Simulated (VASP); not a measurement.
# ReB3 (Cm) in VASP: single point with PBE

Aim: the single point of ReB3 with PBE.

Everything below comes from runs of VASP 6.6.1. Logs are shortened: lines on timing, memory, paths and dates and some standing lists are left out, and cuts for length are marked.

## 1. The cell of the first run

The structure is monoclinic, space group Cm (No. 8). The conventional cell has a = 7.433 Å, b = 2.939 Å, c = 7.348 Å, α = 90.00°, β = 116.33°, γ = 90.00°. Within 3.0 Å of Re (site symmetry m) lie 9 B at 2.19 to 2.51 Å and 3 Re at 2.94 to 2.97 Å. Re (site symmetry m) has 10 B at 2.18 to 2.31 Å and 3 Re at 2.94 to 2.97 Å within 3.0 Å. Within 2.3 Å of B (site symmetry m) lie 3 B at 1.68 to 1.89 Å and 3 Re at 2.18 to 2.25 Å. B (site symmetry m) has 4 B at 1.67 to 1.95 Å and 2 Re at 2.26 Å within 2.3 Å. Within 2.3 Å of B (site symmetry m) lie 4 B at 1.67 to 1.83 Å and 2 Re at 2.23 Å. B (site symmetry m) has 4 B at 1.71 to 2.05 Å and 3 Re at 2.20 to 2.23 Å within 2.3 Å. Within 2.5 Å of B (site symmetry m) lie 6 B at 1.83 to 2.48 Å and 2 Re at 2.18 to 2.22 Å. B (site symmetry m) has 4 B at 1.89 to 2.05 Å and 4 Re at 2.19 to 2.31 Å within 2.5 Å.

## 2. Single point, PBE

INCAR

```
SYSTEM = ReB3
ALGO     = Normal         ! electronic algorithm
EDIFF    = 1E-6           ! SCF threshold, eV
ENCUT    = 600            ! plane-wave cutoff, eV
GGA      = PE             ! functional
GGA_COMPAT= .False.      
ISIF     = 2              ! what is computed and relaxed
ISMEAR   = 0              ! smearing method
LASPH    = .True.         ! aspherical terms in the spheres
LCHARG   = .False.        ! write CHGCAR
LREAL    = .False.        ! projectors in reciprocal space
LWAVE    = .False.        ! write WAVECAR
NBANDS   = 26             ! bands
NELM     = 120            ! most SCF steps
PREC     = Accurate       ! precision mode
SIGMA    = 0.1            ! smearing width, eV
```

KPOINTS

```
k-points
0
Gamma
  6 6 4
  0 0 0
```

POSCAR

```
ReB3
1.0
    3.7165989696     -1.4695138548      0.0000000000
    3.7165989696      1.4695138548      0.0000000000
   -3.2586289478      0.0000000000      6.5857559360
Re B
2 6
Direct
    0.0235801312      0.0235801312      0.0135001839
    0.9932039172      0.9932039172      0.5970020600
    0.2679495316      0.2679495316      0.8814487054
    0.3391857580      0.3391857580      0.3416090797
    0.3805037692      0.3805037692      0.1361778705
    0.2439995514      0.2439995514      0.5156714598
    0.9881674957      0.9881674957      0.2975020129
    0.7600127718      0.7600127718      0.7170886279
```

Potentials or basis: VASP PAW PBE potentials, release 64 (Re, B).

On the command line:

```
> cat potpaw_PBE.64/Re/POTCAR potpaw_PBE.64/B/POTCAR > POTCAR
> mpirun -np 1 vasp_std > vasp.out
```

OUTCAR:

```text
SYSTEM = ReB3
   EDIFF = 1E-6
   ENCUT = 600
   GGA = PE
   ISIF = 2
   ISMEAR = 0
   LASPH = .True.
   LREAL = .False.
   NELM = 120
   PREC = Accurate

 ion  position               nearest neighbor table
   1  0.024  0.024  0.014-   8 2.19   7 2.22   5 2.23   5 2.23   3 2.25   3 2.25   5 2.39   3 2.41
                             4 2.51   2 2.97
   2  0.993  0.993  0.597-   3 2.18   7 2.18   6 2.20   6 2.23   6 2.23   4 2.26   4 2.26   8 2.27
                             8 2.31   8 2.31   1 2.97
   3  0.268  0.268  0.881-   5 1.68   8 1.89   8 1.89   2 2.18   1 2.25   1 2.25   1 2.41
   4  0.339  0.339  0.342-   5 1.67   6 1.71   7 1.95   7 1.95   2 2.26   2 2.26   1 2.51
   5  0.381  0.381  0.136-   4 1.67   3 1.68   7 1.83   7 1.83   1 2.23   1 2.23   1 2.39
   6  0.244  0.244  0.516-   4 1.71   7 1.87   8 2.05   8 2.05   2 2.20   2 2.23   2 2.23
   7  0.988  0.988  0.298-   5 1.83   5 1.83   6 1.87   4 1.95   4 1.95   2 2.18   1 2.22
   8  0.760  0.760  0.717-   3 1.89   3 1.89   6 2.05   6 2.05   1 2.19   2 2.27   2 2.31   2 2.31

  LATTYP: Found a base centered monoclinic cell.
 ALAT       =     7.4331979392
 B/A-ratio  =     0.3953920955
 C/A-ratio  =     0.9885174949
 COS(beta)  =    -0.4434808319

  Lattice vectors:

 A1 = (   3.7165989696,  -1.4695138548,   0.0000000000)
 A2 = (   3.7165989696,   1.4695138548,   0.0000000000)
 A3 = (  -3.2586289478,   0.0000000000,   6.5857559360)

Analysis of symmetry for initial positions (statically):
=====================================================================
 Subroutine PRICEL returns:
 Original cell was already a primitive cell.

 Routine SETGRP: Setting up the symmetry group for a
 base centered monoclinic supercell.

 Subroutine GETGRP returns: Found  2 space group operations
 (whereof  2 operations were pure point group operations)
 out of a pool of  4 trial point group operations.

The static configuration has the point symmetry C_1h.

Analysis of symmetry for dynamics (positions and initial velocities):
=====================================================================
 Subroutine PRICEL returns:
 Original cell was already a primitive cell.

 Routine SETGRP: Setting up the symmetry group for a
 base centered monoclinic supercell.

 Subroutine GETGRP returns: Found  2 space group operations
 (whereof  2 operations were pure point group operations)
 out of a pool of  4 trial point group operations.

The dynamic configuration has the point symmetry C_1h.

 Subroutine INISYM returns: Found  2 space group operations
 (whereof  2 operations are pure point group operations),
 and found     1 'primitive' translations

----------------------------------------------------------------------------------------

                                     Primitive cell

  volume of cell :      71.9374

  direct lattice vectors                    reciprocal lattice vectors
     3.716598970 -1.469513855  0.000000000     0.134531598 -0.340248578  0.066566172
     3.716598970  1.469513855  0.000000000     0.134531598  0.340248578  0.066566172
    -3.258628948  0.000000000  6.585755936     0.000000000  0.000000000  0.151842857

  length of vectors
     3.996570889  3.996570889  7.347846206     0.371885602  0.371885602  0.151842857

  position of ions in fractional coordinates (direct lattice)
     0.023580131  0.023580131  0.013500184
     0.993203917  0.993203917  0.597002060
     0.267949532  0.267949532  0.881448705
     0.339185758  0.339185758  0.341609080
     0.380503769  0.380503769  0.136177870
     0.243999551  0.243999551  0.515671460
     0.988167496  0.988167496  0.297502013
     0.760012772  0.760012772  0.717088628

  ion indices of the primitive-cell ions
   primitive index   ion index
                 1           1
                 2           2
                 3           3
                 4           4
                 5           5
                 6           6
                 7           7
                 8           8

----------------------------------------------------------------------------------------

 KPOINTS: k-points

Automatic generation of k-mesh.
 Grid dimensions read from file:
 generate k-points for:    6    6    4

 Generating k-lattice:

  Cartesian coordinates                     Fractional coordinates (reciprocal lattice)
     0.022421933 -0.056708096  0.011094362     0.166666667  0.000000000  0.000000000
     0.022421933  0.056708096  0.011094362     0.000000000  0.166666667  0.000000000
     0.000000000  0.000000000  0.037960714     0.000000000  0.000000000  0.250000000

  Length of vectors
     0.061980934  0.061980934  0.037960714

  Shift w.r.t. Gamma in fractional coordinates (k-lattice)
     0.000000000  0.000000000  0.000000000

 Subroutine IBZKPT returns following result:
 ===========================================

 Found     47 irreducible k-points:

 Following reciprocal coordinates:
            Coordinates               Weight
  0.000000  0.000000  0.000000      1.000000
  0.166667  0.000000  0.000000      4.000000
  0.333333  0.000000 -0.000000      4.000000
  0.500000  0.000000  0.000000      2.000000
  0.166667  0.166667  0.000000      2.000000
  0.333333  0.166667  0.000000      4.000000
[... 16 lines left out ...]
 -0.333333  0.166667  0.250000      4.000000
 -0.166667  0.166667  0.250000      4.000000
 [... further k-points ...]
   k-points           NKPTS =     47   k-points in BZ     NKDIM =     47   number of bands    NBANDS=     26
   number of dos      NEDOS =    301   number of ions     NIONS =      8
   total plane-waves  NPLWV =  61440
   dimension x,y,z NGX =    32 NGY =   32 NGZ =   60
   dimension x,y,z NGXF=    64 NGYF=   64 NGZF=  120
   ions per type =               2   6
   NGX,Y,Z   is equivalent  to a cutoff of  13.31, 13.31, 13.58 a.u.
   NGXF,Y,Z  is equivalent  to a cutoff of  26.62, 26.62, 27.15 a.u.
 SYSTEM =  ReB3
   PREC   = accura    normal or accurate (medium, high low for compatibility)
   ISTART =      0    job   : 0-new  1-cont  2-samecut
   ICHARG =      2    charge: 1-file 2-atom 10-const
   ISPIN  =      1    spin polarized calculation?
   LNONCOLLINEAR =      F non collinear calculations
   LSORBIT =      F    spin-orbit coupling
   LASPH  =      T    aspherical Exc in radial PAW
   ENCUT  =  600.0 eV  44.10 Ry    6.64 a.u.   7.98  7.98 14.68*2*pi/ulx,y,z
   NELM   =    120;   NELMIN=  2; NELMDL= -5     # of ELM steps
   EDIFF  = 0.1E-05   stopping-criterion for ELM
   LREAL  =      F    real-space projection
   EDIFFG = 0.1E-04   stopping-criterion for IOM
   NSW    =      0    number of steps for IOM
   IBRION =     -1    ionic relax: 0-MD 1-quasi-New 2-CG
   NFREE  =      0    steps in history (QN), initial steepest desc. (CG)
   ISIF   =      2    stress and relaxation
   ISYM   =      2    0-nonsym 1-usesym 2-fastsym
   POTIM  = 0.5000    time-step for ionic-motion
   TEBEG  =    0.0;   TEEND  =   0.0 temperature during run
   PSTRESS=    0.0 pullay stress
   NELECT =      32.0000    total number of electrons
   NUPDOWN=      -1.0000    fix difference up-down
   EMIN   =  10.00;   EMAX   =-10.00  energy-range for DOS
   EFERMI =   0.00;   METHOD = LEGACY
   ISMEAR =     0;   SIGMA  =   0.10  broadening in eV -4-tet -1-fermi 0-gaus
   EFERMI_NEDOS =   21; number of points for ismear=-14 and -15
   IALGO  =     38    algorithm
   IMIX   =      4    mixing-type and parameters
     AMIX     =   0.40;   BMIX     =  1.00
     AMIX_MAG =   1.60;   BMIX_MAG =  1.00
  volume/ion in A,a.u.               =       8.99        60.68
  Fermi-wavevector in a.u.,A,eV,Ry     =   1.249702  2.361594 21.248970  1.561755
  Thomas-Fermi vector in A             =   2.383730
   LORBIT       =      0    0 simple, 1 ext, 2 COOP (PROOUT), +10 PAW based schemes
   GGA     = PE    functional components
   LHFCALC =     F    Hartree Fock is set to
   AEXX    =    0.0000 exact exchange contribution
   IVDW    =     0    specifies the selected vdW correction
   LEPSILON=     F    determine dielectric tensor
   LRPA    =     F    only Hartree local field effects (RPA)
 non-spin polarized calculation
 Gauss-broadening in eV      SIGMA  =   0.10
  energy-cutoff  :      600.00
  volume of cell :       71.94
 maximum number of plane-waves:      2423
   NGX = 15   NGY = 15   NGZ = 29

 number of electron      32.0000000 magnetization

 Free energy of the ion-electron system (eV)
  ---------------------------------------------------
  ext. energy  EPLUGINS =         0.00000000
  ---------------------------------------------------
  free energy    TOTEN  =       -65.67533392 eV

  energy without entropy =      -65.66212326  energy(sigma->0) =      -65.66872859

 E-fermi :   7.5513     XC(G=0): -12.5778

 val. band max:        7.5507359735   @ k =   0.3333   0.0000  -0.0000
 cond. band min:       7.5624180945   @ k =  -0.1667   0.1667   0.2500
 fundamental gap:      0.0116821210
 Fermi energy:         7.5513407622

 k-point     1 :       0.0000    0.0000    0.0000
  band No.  band energies     occupation
      1      -7.2250      2.00000
      2      -4.5921      2.00000
      3      -3.9097      2.00000
      4       0.0097      2.00000
      5       0.6201      2.00000
      6       1.8529      2.00000
[... 18 lines left out ...]
     25      13.6959      0.00000
     26      14.2222      0.00000

 k-point     2 :       0.1667    0.0000    0.0000
  band No.  band energies     occupation
      1      -6.7338      2.00000
      2      -4.3045      2.00000
      3      -3.4243      2.00000
      4      -0.0857      2.00000
      5       0.7197      2.00000
      6       1.6356      2.00000
[... 18 lines left out ...]
     25      14.4952      0.00000
     26      14.7604      0.00000

 k-point     3 :       0.3333    0.0000   -0.0000
  band No.  band energies     occupation
      1      -5.4090      2.00000
      2      -3.4246      2.00000
      3      -2.4723      2.00000
      4      -0.9654      2.00000
      5      -0.0165      2.00000
      6       0.7075      2.00000
[... 18 lines left out ...]
     25      14.5474      0.00000
     26      14.8481      0.00000

 k-point     4 :       0.5000    0.0000    0.0000
  band No.  band energies     occupation
      1      -4.0136      2.00000
      2      -3.1263      2.00000
      3      -2.0467      2.00000
      4      -1.5766      2.00000
      5      -1.2119      2.00000
      6       0.6807      2.00000
[... 18 lines left out ...]
     25      14.5210      0.00000
     26      15.4516      0.00000
[... 496 lines left out ...]
      1      -4.6674      2.00000
      2      -3.7129      2.00000
      3      -2.1698      2.00000
      4      -1.0498      2.00000
      5      -0.1867      2.00000
      6       0.4771      2.00000
[... 18 lines left out ...]
     25      14.5256      0.00000
     26      15.0690      0.00000

 k-point    23 :      -0.3333    0.1667    0.2500
  band No.  band energies     occupation
      1      -3.9648      2.00000
      2      -2.9545      2.00000
      3      -2.2081      2.00000
      4      -1.6880      2.00000
      5      -0.9928      2.00000
      6       0.0901      2.00000
[... 18 lines left out ...]
     25      14.1384      0.00000
     26      14.7652      0.00000

 k-point    24 :      -0.1667    0.1667    0.2500
  band No.  band energies     occupation
      1      -5.5258      2.00000
      2      -3.8991      2.00000
      3      -1.9711      2.00000
      4      -0.8813      2.00000
      5      -0.2499      2.00000
      6       0.9840      2.00000
[... 18 lines left out ...]
     25      14.0172      0.00000
     26      14.7710      0.00000

 [... further k-points ...]

------------------------ aborting loop because EDIFF is reached ----------------------------------------

  FORCE on cell =-STRESS in cart. coord.  units (eV):
  Direction    XX          YY          ZZ          XY          YZ          ZX
  --------------------------------------------------------------------------------------
  -------------------------------------------------------------------------------------
  Total        0.5284201      0.4090371      0.4612326      0.0000000      0.0000000     -0.0228604
  in kB       11.7688745      9.1099988     10.2724864      0.0000000      0.0000000     -0.5091416
  external PRESSURE =      10.3837866 kB  Pullay stress =       0.0000000 kB

 VOLUME and BASIS-vectors are now :
 -----------------------------------------------------------------------------
  energy-cutoff  :      600.00
  volume of cell :       71.94
      direct lattice vectors                 reciprocal lattice vectors
     3.716598970 -1.469513855  0.000000000     0.134531598 -0.340248578  0.066566172
     3.716598970  1.469513855  0.000000000     0.134531598  0.340248578  0.066566172
    -3.258628948  0.000000000  6.585755936     0.000000000  0.000000000  0.151842857

 POSITION                                       TOTAL-FORCE (eV/Angst)
 -----------------------------------------------------------------------------------
      0.13128      0.00000      0.08891         0.094981      0.000000     -0.006209
      5.43727      0.00000      3.93171        -0.050967      0.000000      0.051601
     -0.88059      0.00000      5.80501        -0.004415      0.000000      0.012575
      1.40806      0.00000      2.24975        -0.005392      0.000000     -0.058643
      2.38461      0.00000      0.89683        -0.023917      0.000000      0.038222
      0.13332      0.00000      3.39609        -0.011153      0.000000     -0.022681
      6.37580      0.00000      1.95928         0.012061      0.000000     -0.014507
      3.31260      0.00000      4.72257        -0.011197      0.000000     -0.000359
 -----------------------------------------------------------------------------------
    total drift:                               -0.001051     -0.000000     -0.000111

  FREE ENERGIE OF THE ION-ELECTRON SYSTEM (eV)
  ---------------------------------------------------
  free  energy   TOTEN  =       -65.6753339208 eV

  energy  without entropy=      -65.6621232597  energy(sigma->0) =      -65.66872859
```

It took 4.4 min on 1 thread of Intel Xeon 8481C, shared host; peak memory 0.28 GiB.

What came out:

| Quantity | Value |
| --- | --- |
| Free energy | -65.6753 eV |
| Pressure | 1.0 GPa |
| Largest force | 0.095 eV/Å |
| Band gap on the k mesh | zero (bands 16 and 17 overlap by 0.56 eV) |

Forces on the atoms (eV/Å):
```
Re   0.095  0.000 -0.006
Re  -0.051  0.000  0.052
B   -0.004  0.000  0.013
B   -0.005  0.000 -0.059
B   -0.024  0.000  0.038
B   -0.011  0.000 -0.023
B    0.012  0.000 -0.015
B   -0.011  0.000  0.000
```

Stress tensor (GPa, compression positive):
```
 1.18  0.00 -0.05
 0.00  0.91  0.00
-0.05  0.00  1.03
```

Caveat: the k points lie up to 0.39 Å⁻¹ apart, too coarse for converged energies and pressures of a metal; spin-orbit coupling is left out, which moves the levels of the heavy elements.
